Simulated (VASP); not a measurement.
# Si (Fd-3m) in VASP: single point with PBE+D3(BJ)

Aim: the single point of Si with PBE+D3(BJ).

Everything below comes from runs of VASP 6.6.1. Logs are shortened: lines on timing, memory, paths and dates and some standing lists are left out, and cuts for length are marked.

## 1. The cell of the first run

It takes space group Fd-3m (No. 227, cubic). The conventional cell has a = 5.421 Å, b = 5.421 Å, c = 5.421 Å, α = 90.00°, β = 90.00°, γ = 90.00°. Si (site symmetry -43m) has 4 Si at 2.35 Å within 3.1 Å.

## 2. Single point, PBE+D3(BJ)

File INCAR:

```
PREC     = Accurate       # precision mode
ENCUT    = 500            # plane-wave cutoff, eV
EDIFF    = 1E-6           # SCF threshold, eV
ISMEAR   = 0              # smearing method
SIGMA    = 0.02           # smearing width, eV
LREAL    = False          # projectors in reciprocal space
LASPH    = True           # aspherical terms in the spheres
NELM     = 120            # most SCF steps
ALGO     = Normal         # electronic algorithm
ISIF     = 2              # what is computed and relaxed
LWAVE    = False          # write WAVECAR
LCHARG   = True           # write CHGCAR
GGA      = PE             # functional
IVDW     = 12             # dispersion correction
LELF     = True           # ELF
LVHAR    = True         
NBANDS   = 11             # bands
GGA_COMPAT= False
```

File KPOINTS:

```
regular mesh
0
Gamma
  12 12 12
```

File POSCAR:

```
Si
1.0
    0.0000000000      2.7107384105      2.7107384105
    2.7107384105      0.0000000000      2.7107384105
    2.7107384105      2.7107384105      0.0000000000
Si
2
Direct
    0.0000000000      0.0000000000      0.0000000000
    0.2500000000      0.2500000000      0.2500000000
```

Potentials or basis: VASP PAW PBE potentials, release 64 (Si).

The run is started by

```sh
> cat potpaw_PBE.64/Si/POTCAR > POTCAR
> mpirun -np 1 vasp_std > vasp.out
```

OUTCAR:

```text
PREC = Accurate
   ENCUT = 500
   EDIFF = 1E-6
   ISMEAR = 0
   LREAL = False
   LASPH = True
   NELM = 120
   ISIF = 2
   GGA = PE
   IVDW = 12
 IVDW          = 12

 ion  position               nearest neighbor table
   1  0.000  0.000  0.000-   2 2.35   2 2.35   2 2.35   2 2.35
   2  0.250  0.250  0.250-   1 2.35   1 2.35   1 2.35   1 2.35

  LATTYP: Found a face centered cubic cell.
 ALAT       =     5.4214768210

  Lattice vectors:

 A1 = (   0.0000000000,   2.7107384105,   2.7107384105)
 A2 = (   2.7107384105,   0.0000000000,   2.7107384105)
 A3 = (   2.7107384105,   2.7107384105,   0.0000000000)

Analysis of symmetry for initial positions (statically):
=====================================================================
 Subroutine PRICEL returns:
 Original cell was already a primitive cell.

 Routine SETGRP: Setting up the symmetry group for a
 face centered cubic supercell.

 Subroutine GETGRP returns: Found 48 space group operations
 (whereof 24 operations were pure point group operations)
 out of a pool of 48 trial point group operations.

The static configuration has the point symmetry T_d .
 The point group associated with its full space group is O_h .

Analysis of symmetry for dynamics (positions and initial velocities):
=====================================================================
 Subroutine PRICEL returns:
 Original cell was already a primitive cell.

 Routine SETGRP: Setting up the symmetry group for a
 face centered cubic supercell.

 Subroutine GETGRP returns: Found 48 space group operations
 (whereof 24 operations were pure point group operations)
 out of a pool of 48 trial point group operations.

The dynamic configuration has the point symmetry T_d .
 The point group associated with its full space group is O_h .

 Subroutine INISYM returns: Found 48 space group operations
 (whereof 24 operations are pure point group operations),
 and found     1 'primitive' translations

----------------------------------------------------------------------------------------

                                     Primitive cell

  volume of cell :      39.8376

  direct lattice vectors                    reciprocal lattice vectors
     0.000000000  2.710738410  2.710738410    -0.184451586  0.184451586  0.184451586
     2.710738410  0.000000000  2.710738410     0.184451586 -0.184451586  0.184451586
     2.710738410  2.710738410  0.000000000     0.184451586  0.184451586 -0.184451586

  length of vectors
     3.833563024  3.833563024  3.833563024     0.319479519  0.319479519  0.319479519

  position of ions in fractional coordinates (direct lattice)
     0.000000000  0.000000000  0.000000000
     0.250000000  0.250000000  0.250000000

  ion indices of the primitive-cell ions
   primitive index   ion index
                 1           1
                 2           2

----------------------------------------------------------------------------------------

 KPOINTS: regular mesh

Automatic generation of k-mesh.
 Grid dimensions read from file:
 generate k-points for:   12   12   12

 Generating k-lattice:

  Cartesian coordinates                     Fractional coordinates (reciprocal lattice)
    -0.015370966  0.015370966  0.015370966     0.083333333  0.000000000  0.000000000
     0.015370966 -0.015370966  0.015370966     0.000000000  0.083333333  0.000000000
     0.015370966  0.015370966 -0.015370966     0.000000000  0.000000000  0.083333333

  Length of vectors
     0.026623293  0.026623293  0.026623293

  Shift w.r.t. Gamma in fractional coordinates (k-lattice)
     0.000000000  0.000000000  0.000000000

 Subroutine IBZKPT returns following result:
 ===========================================

 Found     72 irreducible k-points:

 Following reciprocal coordinates:
            Coordinates               Weight
  0.000000  0.000000  0.000000      1.000000
  0.083333  0.000000  0.000000      8.000000
  0.166667  0.000000  0.000000      8.000000
  0.250000  0.000000  0.000000      8.000000
  0.333333  0.000000  0.000000      8.000000
  0.416667  0.000000  0.000000      8.000000
[... 16 lines left out ...]
  0.500000  0.166667  0.000000     24.000000
 -0.416667  0.166667  0.000000     24.000000
 [... further k-points ...]
   k-points           NKPTS =     72   k-points in BZ     NKDIM =     72   number of bands    NBANDS=     11
   number of dos      NEDOS =    301   number of ions     NIONS =      2
   total plane-waves  NPLWV =  21952
   dimension x,y,z NGX =    28 NGY =   28 NGZ =   28
   dimension x,y,z NGXF=    56 NGYF=   56 NGZF=   56
   ions per type =               2
   NGX,Y,Z   is equivalent  to a cutoff of  12.14, 12.14, 12.14 a.u.
   NGXF,Y,Z  is equivalent  to a cutoff of  24.28, 24.28, 24.28 a.u.
 SYSTEM =  unknown system
   PREC   = accura    normal or accurate (medium, high low for compatibility)
   ISTART =      0    job   : 0-new  1-cont  2-samecut
   ICHARG =      2    charge: 1-file 2-atom 10-const
   ISPIN  =      1    spin polarized calculation?
   LNONCOLLINEAR =      F non collinear calculations
   LSORBIT =      F    spin-orbit coupling
   LASPH  =      T    aspherical Exc in radial PAW
   ENCUT  =  500.0 eV  36.75 Ry    6.06 a.u.   6.99  6.99  6.99*2*pi/ulx,y,z
   NELM   =    120;   NELMIN=  2; NELMDL= -5     # of ELM steps
   EDIFF  = 0.1E-05   stopping-criterion for ELM
   LREAL  =      F    real-space projection
   EDIFFG = 0.1E-04   stopping-criterion for IOM
   NSW    =      0    number of steps for IOM
   IBRION =     -1    ionic relax: 0-MD 1-quasi-New 2-CG
   NFREE  =      0    steps in history (QN), initial steepest desc. (CG)
   ISIF   =      2    stress and relaxation
   ISYM   =      2    0-nonsym 1-usesym 2-fastsym
   POTIM  = 0.5000    time-step for ionic-motion
   TEBEG  =    0.0;   TEEND  =   0.0 temperature during run
   PSTRESS=    0.0 pullay stress
   NELECT =       8.0000    total number of electrons
   NUPDOWN=      -1.0000    fix difference up-down
   EMIN   =  10.00;   EMAX   =-10.00  energy-range for DOS
   EFERMI =   0.00;   METHOD = LEGACY
   ISMEAR =     0;   SIGMA  =   0.02  broadening in eV -4-tet -1-fermi 0-gaus
   EFERMI_NEDOS =   21; number of points for ismear=-14 and -15
   IALGO  =     38    algorithm
   IMIX   =      4    mixing-type and parameters
     AMIX     =   0.40;   BMIX     =  1.00
     AMIX_MAG =   1.60;   BMIX_MAG =  1.00
  volume/ion in A,a.u.               =      19.92       134.42
  Fermi-wavevector in a.u.,A,eV,Ry     =   0.958680  1.811643 12.504683  0.919068
  Thomas-Fermi vector in A             =   2.087809
   LORBIT       =      0    0 simple, 1 ext, 2 COOP (PROOUT), +10 PAW based schemes
   GGA     = PE    functional components
   LHFCALC =     F    Hartree Fock is set to
   AEXX    =    0.0000 exact exchange contribution
   IVDW    =    12    specifies the selected vdW correction
   LEPSILON=     F    determine dielectric tensor
   LRPA    =     F    only Hartree local field effects (RPA)
 non-spin polarized calculation
 Gauss-broadening in eV      SIGMA  =   0.02
  energy-cutoff  :      500.00
  volume of cell :       39.84
 maximum number of plane-waves:      1036
   NGX = 13   NGY = 13   NGZ = 13

 number of electron       8.0000001 magnetization

 Free energy of the ion-electron system (eV)
  ---------------------------------------------------
  ext. energy  EPLUGINS =         0.00000000
  ---------------------------------------------------
  free energy    TOTEN  =       -10.84190980 eV

  energy without entropy =      -10.84190980  energy(sigma->0) =      -10.84190980

 E-fermi :   6.0244     XC(G=0):  -9.4294

 val. band max:        5.8772140185   @ k =   0.0000   0.0000   0.0000
 cond. band min:       6.4409382786   @ k =   0.4167   0.4167   0.0000
 fundamental gap:      0.5637242601
 Fermi energy:         6.0243771243

 k-point     1 :       0.0000    0.0000    0.0000
  band No.  band energies     occupation
      1      -6.1153      2.00000
      2       5.8772      2.00000
      3       5.8772      2.00000
      4       5.8772      2.00000
      5       8.4452      0.00000
      6       8.4452      0.00000
      7       8.4452      0.00000
      8       9.3100      0.00000
      9      13.6000      0.00000
     10      13.6000      0.00000
     11      13.8571      0.00000

 k-point     2 :       0.0833    0.0000    0.0000
  band No.  band energies     occupation
      1      -6.0239      2.00000
      2       5.0197      2.00000
      3       5.7330      2.00000
      4       5.7330      2.00000
      5       8.4984      0.00000
      6       8.6576      0.00000
      7       8.6576      0.00000
      8       9.9623      0.00000
      9      13.3301      0.00000
     10      13.3301      0.00000
     11      14.2437      0.00000

 k-point     3 :       0.1667    0.0000    0.0000
  band No.  band energies     occupation
      1      -5.7524      2.00000
      2       3.4948      2.00000
      3       5.4255      2.00000
      4       5.4255      2.00000
      5       8.2479      0.00000
      6       9.0949      0.00000
      7       9.0949      0.00000
      8      11.3808      0.00000
      9      12.9628      0.00000
     10      12.9628      0.00000
     11      14.9889      0.00000

 k-point     4 :       0.2500    0.0000    0.0000
  band No.  band energies     occupation
      1      -5.3119      2.00000
      2       1.9439      2.00000
      3       5.1155      2.00000
      4       5.1155      2.00000
      5       7.9268      0.00000
      6       9.3888      0.00000
      7       9.3888      0.00000
      8      12.8433      0.00000
      9      13.0749      0.00000
     10      13.0749      0.00000
     11      14.8907      0.00000

 k-point     5 :       0.3333    0.0000    0.0000
  band No.  band energies     occupation
      1      -4.7319      2.00000
      2       0.5314      2.00000
      3       4.8745      2.00000
      4       4.8745      2.00000
      5       7.6612      0.00000
      6       9.3863      0.00000
      7       9.3863      0.00000
      8      13.7684      0.00000
      9      13.8700      0.00000
     10      13.8700      0.00000
     11      15.0375      0.00000
[... 211 lines left out ...]
 k-point    21 :       0.3333    0.1667    0.0000
  band No.  band energies     occupation
      1      -4.8099      2.00000
      2       1.4367      2.00000
      3       3.8797      2.00000
      4       4.1249      2.00000
      5       7.8429      0.00000
      6       9.9600      0.00000
      7      10.4080      0.00000
      8      10.9636      0.00000
      9      14.9572      0.00000
     10      15.0658      0.00000
     11      16.3280      0.00000

 k-point    22 :       0.4167    0.1667    0.0000
  band No.  band energies     occupation
      1      -4.1989      2.00000
      2       0.1959      2.00000
      3       3.4391      2.00000
      4       4.0410      2.00000
      5       7.8885      0.00000
      6      10.1541      0.00000
      7      10.7793      0.00000
      8      10.9366      0.00000
      9      15.7965      0.00000
     10      16.0801      0.00000
     11      16.7740      0.00000

 k-point    23 :       0.5000    0.1667    0.0000
  band No.  band energies     occupation
      1      -3.6117      2.00000
      2      -0.7437      2.00000
      3       3.0931      2.00000
      4       4.0953      2.00000
      5       7.9211      0.00000
      6      10.0081      0.00000
      7      10.5040      0.00000
      8      12.3139      0.00000
      9      15.3224      0.00000
     10      16.3695      0.00000
     11      17.6906      0.00000

 k-point    24 :      -0.4167    0.1667    0.0000
  band No.  band energies     occupation
      1      -3.4963      2.00000
      2      -0.9047      2.00000
      3       2.8778      2.00000
      4       4.2802      2.00000
      5       8.0685      0.00000
      6       9.9587      0.00000
      7      10.2767      0.00000
      8      13.8764      0.00000
      9      14.4601      0.00000
     10      14.6742      0.00000
     11      17.0718      0.00000

 [... further k-points ...]

------------------------ aborting loop because EDIFF is reached ----------------------------------------

 Edisp (eV)   -0.63150

 E8    (eV) :    -0.2619

  FORCE on cell =-STRESS in cart. coord.  units (eV):
  Direction    XX          YY          ZZ          XY          YZ          ZX
  --------------------------------------------------------------------------------------
  -------------------------------------------------------------------------------------
  Total      -0.01948    -0.01948    -0.01948     0.00000     0.00000     0.00000
  in kB      -0.78344    -0.78344    -0.78344     0.00000     0.00000     0.00000
  external pressure =       -0.78 kB  Pullay stress =        0.00 kB

 VOLUME and BASIS-vectors are now :
 -----------------------------------------------------------------------------
  energy-cutoff  :      500.00
  volume of cell :       39.84
      direct lattice vectors                 reciprocal lattice vectors
     0.000000000  2.710738410  2.710738410    -0.184451586  0.184451586  0.184451586
     2.710738410  0.000000000  2.710738410     0.184451586 -0.184451586  0.184451586
     2.710738410  2.710738410  0.000000000     0.184451586  0.184451586 -0.184451586

 POSITION                                       TOTAL-FORCE (eV/Angst)
 -----------------------------------------------------------------------------------
      0.00000      0.00000      0.00000         0.000000      0.000000      0.000000
      1.35537      1.35537      1.35537        -0.000000     -0.000000     -0.000000
 -----------------------------------------------------------------------------------
    total drift:                                0.000000      0.000000     -0.000000

  FREE ENERGIE OF THE ION-ELECTRON SYSTEM (eV)
  ---------------------------------------------------
  free  energy   TOTEN  =       -11.4734105904 eV

  energy  without entropy=      -11.4734105904  energy(sigma->0) =      -11.47341059
```

Wall time 26 s (1 thread of Intel Xeon 8481C, shared host); peak memory 0.17 GiB.

What came out:

```yaml
Free_energy: -11.4734 eV
Pressure: -0.1 GPa
Band_gap_on_the_k_mesh: 0.56 eV (least direct gap 2.57 eV)
Dispersion_energy_per_atom: -0.316 eV
```

A k mesh can miss the band edges.
